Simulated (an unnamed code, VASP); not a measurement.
**Two plane-wave programs on Mn**

Contents of INCAR:

```
SYSTEM = Mn
PREC = Accurate
ENCUT = 500
EDIFF = 1E-6
ISMEAR = -1
SIGMA = 0.1
LREAL = .False.
LASPH = .True.
NELM = 200
ALGO = Normal
ISIF = 2
LWAVE = .False.
LCHARG = .True.
ISPIN = 2
MAGMOM = 2.8
LORBIT = 11
LMAXMIX = 4
GGA = RE
LELF = .True.
LVHAR = .True.
NBANDS = 16
GGA_COMPAT = .False.
```

Contents of KPOINTS:

```
regular mesh
0
Gamma
  10 10 10
  0 0 0
```

Contents of POSCAR:

```
Mn
1.0
   -1.5405000000      1.5405000000      1.5405000000
    1.5405000000     -1.5405000000      1.5405000000
    1.5405000000      1.5405000000     -1.5405000000
Mn
1
Direct
    0.0000000000      0.0000000000      0.0000000000
```

Input for the unnamed code:

```yaml
crystal:
  lattice:
    bravais: bcc
    a: 3.081
  space_group: 229
  atoms:
    - { symbol: Mn, position: [0.0, 0.0, 0.0] }
  reduce_to_primitive: true
basis:
  ecutwfc: 510.0
kpoints:
  mp_grid:
    grid: [10, 10, 10]
hamiltonian:
  xc: revpbe
  pseudopotentials:
    kind: paw
magnetization:
  spin_polarized: true
  per_species:
    Mn: 2.8
scf:
  occupations:
    method: fermi_dirac
    width: 0.1
output:
  stress: true
```

Alike in both runs: task single point; functional revPBE; k mesh 10 × 10 × 10; occupations fermi-dirac, width 0.1 eV; collinear spin.

```csv
,VASP,unnamed code
version,VASP 6.6.1,unnamed code
potentials or method,"VASP PAW PBE potentials, release 64 (Mn_pv), cutoff 500 eV","plane waves, PAW"
valence electrons in the cell,13,15
```

The unnamed code gave:

- pressure (GPa): -8.9
- net moment per atom (μB): 2.95
- size of the moment on the site where the two differ most (μB): 2.89

**Question.** Estimate VASP's values.

**Answer.** Pressure (GPa): -6.7; net moment per atom (μB): 3.05; size of the moment on the site where the two differ most (μB): 2.99.

The net moments are unlike, so the other rows may belong to different states. VASP's potentials were made for PBE, not for revPBE. Site moments also hang on the region over which each program counts them. VASP's potentials hold 13 valence electrons a cell and the unnamed code's 15, so a difference there can come from the potentials and not from the codes.
